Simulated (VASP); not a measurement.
Wanted: the native input for a VASP 6.6.1 run.

```yaml
Task: single point
Functional: LDA
Potentials_or_basis: VASP PAW LDA potentials, release 64 (Ti_sv)
Cutoff: 500 eV
k_mesh: 7 × 7 × 7
Occupations: gaussian, width 0.3 eV
Spin: no spin polarisation
Dipole_correction: no
Further_INCAR_settings: ALGO = Normal; EDIFF = 1e-06; NBANDS = 12
```

The structure of Ti lies in POSCAR:

```
Ti
1.0
    1.4973312000      0.8644845700      6.9815443900
   -1.4973312000      0.8644845700      6.9815443900
    0.0000000000     -1.7289691400      6.9815443900
Ti
1
Direct
    0.0000000000      0.0000000000      0.0000000000
```

The input as run:

INCAR

```
SYSTEM = Ti
ALGO     = Normal         ! electronic algorithm
EDIFF    = 1E-6           ! SCF threshold, eV
ENCUT    = 500            ! plane-wave cutoff, eV
GGA_COMPAT= .FALSE.      
ISIF     = 2              ! what is computed and relaxed
ISMEAR   = 0              ! smearing method
LASPH    = .TRUE.         ! aspherical terms in the spheres
LCHARG   = .FALSE.        ! write CHGCAR
LREAL    = .FALSE.        ! projectors in reciprocal space
LWAVE    = .FALSE.        ! write WAVECAR
NBANDS   = 12             ! bands
NELM     = 120            ! most SCF steps
PREC     = Accurate       ! precision mode
SIGMA    = 0.3            ! smearing width, eV
```

KPOINTS

```
k-points
0
G
  7 7 7
  0 0 0
```

Potentials or basis: VASP PAW LDA potentials, release 64 (Ti_sv).

Launch:

```console
$ cat potpaw_LDA.64/Ti_sv/POTCAR > POTCAR
$ mpirun -np 1 vasp_std > vasp.out
```

It gave:

| Quantity | Value |
| --- | --- |
| Pressure | -6.5 GPa |

Caveat: the stress differs along the axes, from -9 to -0 GPa; so wide a smearing shifts energies and pressures.

Run time: 110 s on 1 thread of Intel Xeon 8481C, with other jobs on the host, peak memory 0.29 GiB.
